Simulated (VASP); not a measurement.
CdSe: single point with PBE

Crystal: CdSe.

```
Cd Se
1.0
     4.29850    0.00000    0.00000
    -2.14925    3.72261    0.00000
     0.00000    0.00000    7.01520
Cd Se
2 2
Direct
  0.61432 0.33333 0.06415
  0.33333 0.66667 0.50000
  0.66667 0.33333 0.37500
  0.33333 0.66667 0.87500
```

This cell differs from its parent crystal: atom 1 (Cd) moved by (-0.225, +0.450) A along x and z.

```yaml
Program: VASP 6.6.1
Task: single point
Functional: PBE
Potentials_or_basis: VASP PAW PBE potentials, release 64 (Cd, Se)
Cutoff: 520 eV
k_mesh: 6 × 6 × 4
Occupations: gaussian, width 0.05 eV
Spin: no spin polarisation
Dipole_correction: no
Further_INCAR_settings: ALGO = Normal; EDIFF = 1e-06; NBANDS = 26
```

The pressure is 7.1 GPa and the largest force is 6.460 eV/Å. The band gap on the k mesh is 0.23 eV.

Forces on the atoms (eV/Å):
```
Cd  -0.163 -0.105 -6.457
Cd   0.048  0.005  0.661
Se   0.545 -0.025  5.251
Se  -0.430  0.124  0.545
```

Stress tensor (GPa, compression positive):
```
 1.97 -0.35  2.24
-0.35  1.49 -0.23
 2.24 -0.23 17.97
```

Levels at points of the mesh, in eV from the valence-band top:
| k point | band 14 | band 15 | band 16 | band 17 | band 18 | band 19 | band 20 | band 21 | band 22 | band 23 |
| --- | --- | --- | --- | --- | --- | --- | --- | --- | --- | --- |
| (0.00, 0.00, 0.00) | -1.61 | -1.47 | -0.65 | -0.13 | 0.00 | 0.23 | 2.24 | 5.20 | 5.38 | 6.11 |
| (0.50, 0.00, 0.00) | -3.90 | -2.74 | -2.55 | -1.83 | -0.59 | 2.53 | 3.15 | 4.03 | 5.49 | 5.70 |
| (0.00, 0.50, 0.00) | -3.87 | -2.94 | -2.50 | -1.95 | -0.55 | 2.49 | 3.38 | 4.06 | 5.52 | 5.70 |
| (0.50, 0.50, 0.00) | -3.81 | -3.08 | -2.50 | -2.02 | -0.54 | 2.50 | 3.60 | 4.17 | 5.46 | 5.67 |
| (0.00, 0.00, 0.50) | -2.92 | -1.42 | -1.39 | -0.37 | -0.11 | 1.57 | 2.73 | 5.31 | 5.46 | 5.50 |
| (0.50, 0.00, 0.50) | -4.00 | -2.32 | -1.93 | -1.52 | -0.96 | 2.08 | 2.49 | 4.25 | 4.99 | 6.84 |
| (0.00, 0.50, 0.50) | -4.13 | -2.31 | -2.07 | -1.54 | -0.87 | 2.10 | 2.58 | 4.20 | 5.07 | 6.88 |
| (0.50, 0.50, 0.50) | -4.20 | -2.30 | -2.10 | -1.54 | -0.87 | 2.09 | 2.65 | 4.19 | 5.33 | 6.74 |

Run time: 2.2 min on 1 thread of Intel(R) Xeon(R) Platinum 8488C (Sapphire Rapids) (shared host), peak memory 0.35 GiB.

Caveat: the cell differs from its parent crystal (atom 1 (Cd) moved by (-0.225, +0.450) A along x and z); the stress differs along the axes, from 1 to 18 GPa; semilocal functionals underestimate gaps, and a narrow one can read as zero; forces of over 1 eV/Å act on the atoms, so gaps and moduli don't describe the material at rest.
